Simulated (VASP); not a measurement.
Input of a VASP 6.6.1 run:

The input INCAR:

```
SYSTEM = LaTlPd
PREC = Accurate
ENCUT = 520
EDIFF = 1E-7
ISMEAR = -1
SIGMA = 0.3
LREAL = Auto
LASPH = .True.
NELM = 80
ALGO = Normal
ISIF = 2
LWAVE = .False.
LCHARG = .False.
GGA = CA
NBANDS = 117
```

The input KPOINTS:

```
regular mesh
0
Gamma
  2 2 2
  0 0 0
```

File POSCAR:

```
LaTlPd
1.0
    7.8232790000      0.0000000000      0.0000000000
   -3.9116390000      6.7751580000      0.0000000000
    0.0000000000      0.0000000000      7.3340530000
La Tl Pd
6 6 6
Direct
    0.6223325576      0.0387002045      0.2164696655
    0.3835296955      0.3874743585      0.2528751837
    0.0331853617      0.6495789471      0.2554112985
    0.6183728600      0.0064943135      0.7861001277
    0.3927150166      0.4398716606      0.7753284575
   -0.0395162621      0.6191147129      0.7642977219
    0.2859444662      0.0279993470      0.0156393743
    0.7768399528      0.7778416385      0.0327922364
   -0.0165510803      0.2820598427     -0.0114670565
    0.3337263645      0.0517773903      0.5531048112
    0.6912743802      0.7567498795      0.4689767036
   -0.0366337097      0.2539866967      0.5139177478
    0.3368270439      0.6763384706      0.0530947895
    0.6487726364      0.3251141892     -0.0021952391
    0.0191859205     -0.0104056614      0.2915713862
    0.2975111654      0.6330627271      0.4967785207
    0.6539386108      0.3966992356      0.5205852753
    0.0131735387      0.0221544649      0.7523534395
```

Potentials or basis: VASP PAW LDA potentials, release 64 (La, Tl_d, Pd).

Launch:

```console
$ cat potpaw_LDA.64/La/POTCAR potpaw_LDA.64/Tl_d/POTCAR potpaw_LDA.64/Pd/POTCAR > POTCAR
$ mpirun -np 1 vasp_std > vasp.out
```

Estimate the largest force.

2.859 eV/Å.

Predict the pressure.

11.1 GPa.

Stress tensor (GPa, compression positive):
```
11.12  0.39  0.08
 0.39 10.43 -0.36
 0.08 -0.36 11.74
```

Caveat: the k points lie up to 0.46 Å⁻¹ apart; the atoms stand as in a frame of molecular dynamics; so wide a smearing shifts energies and pressures; forces of over 1 eV/Å act on the atoms, so gaps and moduli don't describe the material at rest.

Run time: the LDA single point behind this (18 atoms in its input) needed 43 min of wall time on one MPI rank of Intel Xeon Platinum 8375C (Ice Lake). The host was shared with other jobs, which can slow a run.
